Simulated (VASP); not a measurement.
Input of a VASP 6.6.1 run:

INCAR

```
SYSTEM = GaN
ALGO = Normal
EDIFF = 1E-6
ENCUT = 520
GGA = PS
GGA_COMPAT = .False.
ISIF = 2
ISMEAR = -1
LASPH = .True.
LCHARG = .False.
LREAL = Auto
LWAVE = .False.
NBANDS = 256
NELM = 120
NELMDL = -8
PREC = Accurate
SIGMA = 0.05
```

KPOINTS

```
k-points
0
Gamma
  1 1 1
  0 0 0
```

File POSCAR:

```
GaN
1.0
   15.9127510000      0.0000000000      0.0000000000
   -7.9563760000     13.7808470000      0.0000000000
    0.0000000000      0.0000000000     15.0000000000
Ga N
25 25
Direct
    0.0666670000      0.1333330000      0.5000000000
    0.0666670000      0.3333330000      0.5000000000
    0.0666670000      0.5333330000      0.5000000000
    0.0666670000      0.7333330000      0.5000000000
    0.0666670000      0.9333330000      0.5000000000
    0.2666670000      0.1333330000      0.5000000000
    0.2666670000      0.3333330000      0.5000000000
    0.2666670000      0.5333330000      0.5000000000
    0.2666670000      0.7333330000      0.5000000000
    0.2666670000      0.9333330000      0.5000000000
    0.4666670000      0.1333330000      0.5000000000
    0.4666670000      0.3333330000      0.5000000000
    0.4666670000      0.5333330000      0.5000000000
    0.4666670000      0.7333330000      0.5000000000
    0.4666670000      0.9333330000      0.5000000000
    0.6666670000      0.1333330000      0.5000000000
    0.6666670000      0.3333330000      0.5000000000
    0.6666670000      0.5333330000      0.5000000000
    0.6666670000      0.7333330000      0.5000000000
    0.6666670000      0.9333330000      0.5000000000
    0.8666670000      0.1333330000      0.5000000000
    0.8666670000      0.3333330000      0.5000000000
    0.8666670000      0.5333330000      0.5000000000
    0.8666670000      0.7333330000      0.5000000000
    0.8666670000      0.9333330000      0.5000000000
    0.1333330000      0.0666670000      0.5000000000
    0.1333330000      0.2666670000      0.5000000000
    0.1333330000      0.4666670000      0.5000000000
    0.1333330000      0.6666670000      0.5000000000
    0.1333330000      0.8666670000      0.5000000000
    0.3333330000      0.0666670000      0.5000000000
    0.3333330000      0.2666670000      0.5000000000
    0.3333330000      0.4666670000      0.5000000000
    0.3333330000      0.6666670000      0.5000000000
    0.3333330000      0.8666670000      0.5000000000
    0.5333330000      0.0666670000      0.5000000000
    0.5333330000      0.2666670000      0.5000000000
    0.5333330000      0.4666670000      0.5000000000
    0.5333330000      0.6666670000      0.5000000000
    0.5333330000      0.8666670000      0.5000000000
    0.7333330000      0.0666670000      0.5000000000
    0.7333330000      0.2666670000      0.5000000000
    0.7333330000      0.4666670000      0.5000000000
    0.7333330000      0.6666670000      0.5000000000
    0.7333330000      0.8666670000      0.5000000000
    0.9333330000      0.0666670000      0.5000000000
    0.9333330000      0.2666670000      0.5000000000
    0.9333330000      0.4666670000      0.5000000000
    0.9333330000      0.6666670000      0.5000000000
    0.9333330000      0.8666670000      0.5000000000
```

Potentials or basis: VASP PAW PBE potentials, release 64 (Ga_d, N).

Run with:

```bash
$ cat potpaw_PBE.64/Ga_d/POTCAR potpaw_PBE.64/N/POTCAR > POTCAR
$ mpirun -np 1 vasp_gam > vasp.out
```

**Question.** Estimate the band gap on the k mesh.

**Answer.** 2.48 eV.

Caveat: the k points lie up to 0.46 Å⁻¹ apart.

The PBEsol single point behind this (50 atoms in its input) took 67 min of wall time on one MPI rank of AMD EPYC 7R13. The host was shared, so the time is rough.
